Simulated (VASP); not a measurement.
A run of VASP 6.6.1 is set up as follows.

File INCAR:

```
SYSTEM = Li2O
ALGO = Normal
EDIFF = 1E-6
ENCUT = 750
GGA = PE
GGA_COMPAT = .False.
ISIF = 2
ISMEAR = 0
LASPH = .True.
LCHARG = .True.
LELF = .True.
LREAL = .False.
LVHAR = .True.
LWAVE = .False.
NBANDS = 13
NELM = 120
PREC = Accurate
SIGMA = 0.01
```

File KPOINTS:

```
k-points
0
Gamma
  4 4 4
  0 0 0
```

Contents of POSCAR:

```
Li2O
1.0
    0.0000000000      2.2291500000      2.2291500000
    2.2291500000      0.0000000000      2.2291500000
    2.2291500000      2.2291500000      0.0000000000
O Li
1 2
Direct
    0.0000000000      0.0000000000      0.0000000000
    0.2500000000      0.2500000000      0.2500000000
    0.7500000000      0.7500000000      0.7500000000
```

Potentials or basis: VASP PAW PBE potentials, release 64 (O, Li_sv).

Launch:

```bash
$ cat potpaw_PBE.64/O/POTCAR potpaw_PBE.64/Li_sv/POTCAR > POTCAR
$ mpirun -np 1 vasp_std > vasp.out
```

Problem. Estimate the band gap on the k mesh.

Solution. 5.18 eV, indirect (least direct gap 6.09 eV).

Problem. Predict the pressure.

Solution. 10.8 GPa.

Caveat: the k points lie up to 0.61 Å⁻¹ apart. A k mesh can miss the band edges.

Timing: the PBE single point behind this (3 atoms in its input) took 8.3 s of wall time on one MPI rank of Intel Xeon 8259CL. The host was shared with other jobs, which can slow a run.
